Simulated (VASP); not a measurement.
# Sr2VNiO6 (I4/m) in VASP: a series of runs, part 2 of 2

VASP 6.6.1.

### Step 3. Single point, PBE

Input file INCAR:

```
SYSTEM = Sr2VNiO6
ALGO = Normal
EDIFF = 1E-6
ENCUT = 520
GGA = PE
ISIF = 2
ISMEAR = 1
LASPH = .True.
LCHARG = .False.
LREAL = .False.
LWAVE = .False.
NBANDS = 50
NELM = 80
PREC = Accurate
SIGMA = 0.1
```

Input file KPOINTS:

```
k-points
0
Gamma
  5 5 5
  0 0 0
```

Input file POSCAR:

```
Sr2VNiO6
1.0
    0.0000000000      5.5436650000      0.0000000000
    5.5436650000      0.0000000000      0.0000000000
    2.7718320000      2.7718320000     -3.9469840000
O V Sr Ni
6 1 2 1
Direct
    0.2270000000      0.2890000000      0.0000000000
    0.2890000000      0.7730000000      0.0000000000
    0.7730000000      0.7110000000      0.0000000000
    0.7110000000      0.2270000000      0.0000000000
    0.2550000000      0.2550000000      0.4900000000
    0.7450000000      0.7450000000      0.5100000000
    0.5000000000      0.5000000000      0.0000000000
    0.7500000000      0.2500000000      0.5000000000
    0.2500000000      0.7500000000      0.5000000000
    0.0000000000      0.0000000000      0.0000000000
```

Potentials or basis: VASP PAW PBE potentials, release 64 (O, V_sv, Sr_sv, Ni).

The run is started by

```
> cat potpaw_PBE.64/O/POTCAR potpaw_PBE.64/V_sv/POTCAR potpaw_PBE.64/Sr_sv/POTCAR potpaw_PBE.64/Ni/POTCAR > POTCAR
> mpirun -np 1 vasp_std > vasp.out
```

OUTCAR:

```text
SYSTEM = Sr2VNiO6
   EDIFF = 1E-6
   ENCUT = 520
   GGA = PE
   ISIF = 2
   ISMEAR = 1
   LASPH = .True.
   LREAL = .False.
   NELM = 80
   PREC = Accurate

 ion  position               nearest neighbor table
   1  0.227  0.289  0.000-   7 1.91  10 2.04   9 2.62   8 2.62   8 2.96   9 2.96
   2  0.289  0.773  0.000-   7 1.91  10 2.04   9 2.62   8 2.62   9 2.96   8 2.96
   3  0.773  0.711  0.000-   7 1.91  10 2.04   8 2.62   9 2.62   9 2.96   8 2.96
   4  0.711  0.227  0.000-   7 1.91  10 2.04   8 2.62   9 2.62   8 2.96   9 2.96
   5  0.255  0.255  0.490-   7 1.93  10 2.01   8 2.77   9 2.77   9 2.77   8 2.77
   6  0.745  0.745  0.510-   7 1.93  10 2.01   9 2.77   8 2.77   9 2.77   8 2.77
   7  0.500  0.500  0.000-   1 1.91   2 1.91   3 1.91   4 1.91   5 1.93   6 1.93   8 3.40   9 3.40
                             8 3.40   9 3.40   9 3.40   8 3.40   9 3.40   8 3.40
   8  0.750  0.250  0.500-   4 2.62   3 2.62   1 2.62   2 2.62   5 2.77   6 2.77   5 2.77   6 2.77
                             4 2.96   1 2.96   3 2.96   2 2.96  10 3.40  10 3.40   7 3.40   7 3.40
   9  0.250  0.750  0.500-   2 2.62   1 2.62   3 2.62   4 2.62   5 2.77   6 2.77   5 2.77   6 2.77
                             2 2.96   3 2.96   1 2.96   4 2.96   7 3.40  10 3.40   7 3.40  10 3.40
  10  0.000  0.000  0.000-   6 2.01   5 2.01   2 2.04   3 2.04   4 2.04   1 2.04   9 3.40   8 3.40
                             8 3.40   9 3.40   8 3.40   9 3.40   8 3.40   9 3.40

[... 1318 lines left out ...]

  FORCE on cell =-STRESS in cart. coord.  units (eV):
  Direction    XX          YY          ZZ          XY          YZ          ZX
  --------------------------------------------------------------------------------------
  -------------------------------------------------------------------------------------
  Total       -5.9267893     -5.9267893     -5.4990254      0.0000008     -0.0000007     -0.0000007
  in kB      -78.2835931    -78.2835931    -72.6335025      0.0000110     -0.0000092     -0.0000092
  external PRESSURE =     -76.4002296 kB  Pullay stress =       0.0000000 kB

 VOLUME and BASIS-vectors are now :
 -----------------------------------------------------------------------------
  energy-cutoff  :      520.00
  volume of cell :      121.30
      direct lattice vectors                 reciprocal lattice vectors
     0.000000000  5.543665000  0.000000000     0.000000000  0.180386080  0.126678981
     5.543665000  0.000000000  0.000000000     0.180386080  0.000000000  0.126678981
     2.771832000  2.771832000 -3.946984000     0.000000000  0.000000000 -0.253358007

 POSITION                                       TOTAL-FORCE (eV/Angst)
 -----------------------------------------------------------------------------------
      1.60212      1.25841      0.00000        -0.187176     -0.068511     -0.000000
      4.28525      1.60212      0.00000         0.068511     -0.187176     -0.000000
      3.94155      4.28525      0.00000         0.187176      0.068511      0.000000
      1.25841      3.94155      0.00000        -0.068511      0.187176      0.000000
      2.77183      2.77183     -1.93402         0.000000      0.000000      0.000497
      5.54366      5.54366     -2.01296        -0.000000     -0.000000     -0.000497
      2.77183      2.77183      0.00000        -0.000000     -0.000000     -0.000000
      2.77183      5.54366     -1.97349         0.000000     -0.000000     -0.000000
      5.54366      2.77183     -1.97349         0.000000     -0.000000      0.000000
      0.00000      0.00000      0.00000        -0.000000     -0.000000     -0.000000
 -----------------------------------------------------------------------------------
    total drift:                               -0.000000      0.000000     -0.000000

  FREE ENERGIE OF THE ION-ELECTRON SYSTEM (eV)
  ---------------------------------------------------
  free  energy   TOTEN  =       -69.4148723317 eV

  energy  without entropy=      -69.4079401580  energy(sigma->0) =      -69.41256161
```

stdout:

```text
POSCAR found type information on POSCAR O V SrNi
 POSCAR found :  4 types and      10 ions
 scaLAPACK will be used
 LDA part: xc-table for (Slater+PW92), standard interpolation
 POSCAR, INCAR and KPOINTS ok, starting setup
 FFT: planning ... GRIDC
 FFT: planning ... GRID_SOFT
 FFT: planning ... GRID
 WAVECAR not read
 entering main loop
```

It took 4.7 min on 1 thread of AMD EPYC 7R13, shared host; peak memory 0.3 GiB.

Results:

- Free energy: -69.4149 eV
- Pressure: -7.6 GPa
- Largest force: 0.199 eV/Å
- Band gap on the k mesh: zero (an odd number of electrons rules out a gap without spin polarisation)

Forces in eV/Å, atoms in the order of the input:
```
O   -0.187 -0.069  0.000
O    0.069 -0.187  0.000
O    0.187  0.069  0.000
O   -0.069  0.187  0.000
O    0.000  0.000  0.000
O    0.000  0.000  0.000
V    0.000  0.000  0.000
Sr   0.000  0.000  0.000
Sr   0.000  0.000  0.000
Ni   0.000  0.000  0.000
```

Stress tensor (GPa, compression positive):
```
-7.83  0.00  0.00
 0.00 -7.83  0.00
 0.00  0.00 -7.26
```

Caveat: the cell stands under tension; an odd number of electrons without spin polarisation forces a metal; a magnetic or distorted state may lie lower; the run has no spin polarisation; semilocal functionals often make such compounds metallic where correlation or magnetic order opens a gap, which also shifts bond lengths. With open d or f shells a metallic result of PBE can be an artefact of self-interaction; +U or a hybrid may open a gap.

### Step 4. Single point, PBE

Input file INCAR:

```
SYSTEM = Sr2VNiO6
PREC = Accurate
ENCUT = 520
EDIFF = 1E-6
ISMEAR = -1
SIGMA = 0.1
LREAL = .False.
LASPH = .True.
NELM = 60
ALGO = Normal
ISIF = 2
LWAVE = .False.
LCHARG = .True.
GGA = PE
LELF = .True.
LVHAR = .True.
NBANDS = 50
```

Input file KPOINTS:

```
Automatic mesh
0
Gamma
  5 5 5
  0 0 0
```

POSCAR is that of step 3.

The run is started by

```
> cat potpaw_PBE.64/O/POTCAR potpaw_PBE.64/V_sv/POTCAR potpaw_PBE.64/Sr_sv/POTCAR potpaw_PBE.64/Ni/POTCAR > POTCAR
> mpirun -np 1 vasp_std > vasp.out
```

It took 4.9 min on 1 thread of AMD EPYC 7R13, shared host; peak memory 0.3 GiB.

It converged, with:

| Property | Result |
| --- | --- |
| Free energy | -69.4922 eV |
| Pressure | -7.6 GPa |
| Largest force | 0.199 eV/Å |
| Band gap on the k mesh | zero (an odd number of electrons rules out a gap without spin polarisation) |

Forces in eV/Å, atoms in the order of the input:
```
O   -0.191 -0.054  0.000
O    0.054 -0.191  0.000
O    0.191  0.054  0.000
O   -0.054  0.191  0.000
O    0.000  0.000  0.002
O    0.000  0.000 -0.002
V    0.000  0.000  0.000
Sr   0.000  0.000  0.000
Sr   0.000  0.000  0.000
Ni   0.000  0.000  0.000
```

Stress tensor (GPa, compression positive):
```
-7.81  0.00  0.00
 0.00 -7.81  0.00
 0.00  0.00 -7.26
```

Levels at points of the mesh, in eV from the Fermi level:
| k point | band 37 | band 38 | band 39 | band 40 | band 41 | band 42 | band 43 | band 44 |
| --- | --- | --- | --- | --- | --- | --- | --- | --- |
| (0.00, 0.00, 0.00) | -0.94 | -0.60 | -0.51 | -0.51 | -0.33 | 1.39 | 1.39 | 1.47 |

Caveat: the cell stands under tension; an odd number of electrons without spin polarisation forces a metal; a magnetic or distorted state may lie lower; the run has no spin polarisation; semilocal functionals often make such compounds metallic where correlation or magnetic order opens a gap, which also shifts bond lengths. Spin polarisation is off, so any magnetic state and its effect on volume and gap are missing.

### Step 5. Single point, PBE

Input file INCAR:

```
SYSTEM = Sr2VNiO6
PREC = Accurate
ENCUT = 520
EDIFF = 1E-6
ISMEAR = 0
SIGMA = 0.05
LREAL = .FALSE.
LASPH = .TRUE.
NELM = 60
ALGO = Normal
ISIF = 2
LWAVE = .FALSE.
LCHARG = .TRUE.
GGA = PE
LELF = .TRUE.
LVHAR = .TRUE.
ISYM = 0
NBANDS = 50
```

Input file KPOINTS:

```
Automatic mesh
0
Gamma
  5 5 5
  0.5 0.5 0.5
```

POSCAR is that of step 4.

The run is started by

```
> cat potpaw_PBE.64/O/POTCAR potpaw_PBE.64/V_sv/POTCAR potpaw_PBE.64/Sr_sv/POTCAR potpaw_PBE.64/Ni/POTCAR > POTCAR
> mpirun -np 1 vasp_std > vasp.out
```

Run time: 33 min. Hardware: 1 thread of AMD EPYC 7R13, shared host; peak memory 0.74 GiB.

The run converged. Its results:

```yaml
Free_energy: -69.4515 eV
Pressure: -7.7 GPa
Largest_force: 0.237 eV/Å
Band_gap_on_the_k_mesh: zero (an odd number of electrons rules out a gap without spin polarisation)
```

Forces in eV/Å, atoms in the order of the input:
```
O   -0.225 -0.074  0.000
O    0.074 -0.225  0.000
O    0.225  0.074  0.000
O   -0.074  0.225  0.000
O    0.000  0.000  0.031
O    0.000  0.000 -0.031
V    0.000  0.000  0.000
Sr   0.000  0.000  0.000
Sr   0.000  0.000  0.000
Ni   0.000  0.000  0.000
```

Stress tensor (GPa, compression positive):
```
-7.99  0.00  0.00
 0.00 -7.99  0.00
 0.00  0.00 -7.16
```

Levels at points of the mesh, in eV from the Fermi level:
```tsv
k point	band 37	band 38	band 39	band 40	band 41	band 42
(0.50, 0.50, 0.50)	-0.76	-0.62	-0.50	-0.45	0.03	1.19
(0.50, 0.50, 0.00)	-0.76	-0.62	-0.50	-0.45	0.03	1.19
```

Caveat: the cell stands under tension; an odd number of electrons without spin polarisation forces a metal; a magnetic or distorted state may lie lower; the run has no spin polarisation; semilocal functionals often make such compounds metallic where correlation or magnetic order opens a gap, which also shifts bond lengths. With open d or f shells a metallic result of PBE can be an artefact of self-interaction; +U or a hybrid may open a gap.

### Step 6. Overview

| k mesh | smearing | gap on the mesh (eV) | pressure (GPa) | largest force (eV/Å) |
| --- | --- | --- | --- | --- |
| 5 × 5 × 5 | fermi-dirac 0.1 eV | none | -7.6 | 0.20 |
| 5 × 5 × 5 | methfessel-paxton 0.1 eV | none | -7.6 | 0.20 |
| 5 × 5 × 5, shifted | gaussian 0.05 eV | none | -7.7 | 0.24 |

Alike in all rows: task single point; level PBE; potentials or basis VASP PAW PBE potentials, release 64 (O, V_sv, Sr_sv, Ni); no spin polarisation; cell as given; cutoff (eV) 520.

Caveats: the cell stands under tension; an odd number of electrons without spin polarisation forces a metal; a magnetic or distorted state may lie lower; the run has no spin polarisation; semilocal functionals often make such compounds metallic where correlation or magnetic order opens a gap, which also shifts bond lengths.

Total energies depend on the potentials used, so only differences within one code and one set of settings carry meaning.
